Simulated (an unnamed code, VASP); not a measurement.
# Li2O in VASP and in the unnamed code

```
Li O
1.0
     0.00000    2.31302    2.31302
     2.31302    0.00000    2.31302
     2.31302    2.31302    0.00000
Li O
2 1
Cartesian
  1.1653 1.1212 1.2438
  3.4783 3.4342 3.5568
  0.0088 -0.0353 0.0873
```

Alike in both runs: functional PBE; k mesh 8 × 8 × 8; occupations fermi-dirac, width 0.02 eV; no spin polarisation.

The unnamed code relaxed the structure, and its values are those at the end. VASP's run is a single point on that final structure, the one shown.

```csv
,VASP,unnamed code
version,VASP 6.6.1,unnamed code
potentials or method,"VASP PAW PBE potentials, release 64 (Li_sv, O)","PAW with the unnamed code's default frozen-core files, scalar-relativistic"
plane-wave cutoff (eV),750,420
valence electrons in the cell,12,12
```

The unnamed code gave:

```
pressure (GPa) : 0.0
```

Problem. Estimate VASP's values.

Solution. Pressure (GPa): -0.3.

Time and hardware:

|  | VASP | unnamed code |
| --- | --- | --- |
| wall time | not given | 44 s |
| run on | 1 core | 1 thread |
| processor | Intel Xeon 8259CL | not recorded |
| launch command | `mpirun -np 1 vasp_std > vasp.out` | `dft run input.yaml --threads 1 --pin off --max-ram 3072MiB --backend cpu --events-out ev --progress --plain --runs-dir out` |

Each run was timed once on a shared host, so it is rough. The unnamed code's time covers its whole relaxation, of 8 steps. The unnamed code was a development build. These times show the scale of the cost.
